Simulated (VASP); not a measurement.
Input of a VASP 6.6.1 run:

Contents of INCAR:

```
PREC = Accurate
ENCUT = 520
EDIFF = 1E-6
ISMEAR = -1
SIGMA = 0.01
LREAL = False
LASPH = True
NELM = 120
ALGO = Normal
ISIF = 2
LWAVE = False
LCHARG = False
GGA = PE
NELECT = 170.0
NBANDS = 100
GGA_COMPAT = False
```

KPOINTS

```
Automatic mesh
0
Gamma
  1 1 1
  0.25 0.25 0.25
```

File POSCAR:

```
Hf6TaO16
1.0
   -3.6047748000      3.6047748000      5.2647067900
    3.6047748000     -3.6047748000      5.2647067900
    3.6047748000      3.6047748000     -5.2647067900
Hf Ta O
6 1 16
Direct
   -0.0021945798     -0.0129899837      0.4898674946
    0.5059497990     -0.0288743181     -0.0235461311
   -0.0020424898      0.0067070165     -0.0276533225
   -0.0130289652      0.4612295099      0.4825302818
    0.4681769240     -0.0434830554      0.4611675048
    0.5328256672      0.5063281728      0.0158258152
    0.0061860453      0.4805528490     -0.0184886723
    0.0360605174      0.3278501737      0.6923248021
    0.1317332030      0.7944114929      0.3011028595
    0.6320809698      0.3106227472      0.1906392322
    0.6049812019      0.8796294268      0.7447863317
    0.3727816059      0.1790019556      0.6991790444
    0.3601869278      0.6083566609      0.1771325632
    0.9318381910      0.0964735242      0.2442173364
    0.9587437404      0.6776206312      0.8041613307
    0.0695199607      0.3857675942      0.2063120559
    0.1927111835      1.0041374618      0.8272785862
    0.7202251836      0.4971786565      0.8787906806
    0.6416914153      0.8902154008      0.2358266597
    0.3322830680      0.0828523684      0.2580695193
    0.3257403852      0.6135585035      0.7580092105
    0.8272535873      0.1104508345      0.7203616437
    0.8557768012      0.6742844650      0.3799860119
```

Potentials or basis: VASP PAW PBE potentials, release 64 (Hf_pv, Ta_pv, O).

Command:

```sh
$ cat potpaw_PBE.64/Hf_pv/POTCAR potpaw_PBE.64/Ta_pv/POTCAR potpaw_PBE.64/O/POTCAR > POTCAR
$ mpirun -np 1 vasp_std > vasp.out
```

Problem. What does it give for the largest force?

Solution. 0.324 eV/Å.

Forces in eV/Å, atoms in the order of the input:
```
Hf   0.019  0.000 -0.001
Hf   0.027 -0.002 -0.002
Hf   0.009  0.041  0.039
Hf   0.014 -0.013 -0.042
Hf   0.024 -0.024 -0.069
Hf   0.029  0.021  0.050
Ta  -0.057  0.059  0.086
O   -0.243 -0.099  0.101
O    0.209  0.054  0.085
O   -0.076  0.053  0.036
O    0.075 -0.044  0.038
O   -0.002  0.026  0.019
O   -0.010  0.073  0.165
O   -0.007  0.005  0.004
O    0.017 -0.059  0.120
O    0.008  0.114 -0.213
O   -0.021 -0.031 -0.022
O    0.162 -0.166 -0.226
O   -0.042  0.008  0.025
O   -0.050  0.005 -0.100
O    0.039 -0.022 -0.029
O   -0.083  0.011 -0.090
O   -0.042 -0.009  0.025
```

Caveat: the k points lie up to 1.06 Å⁻¹ apart, too coarse for converged energies, forces and pressures; the cell carries a net charge on a neutralising background, which shifts energy and pressure.

Timing: the PBE single point behind this (23 atoms in its input) took 1.9 min (wall time) on one MPI rank of Intel Xeon (Emerald Rapids). The host was shared, so the time is rough.
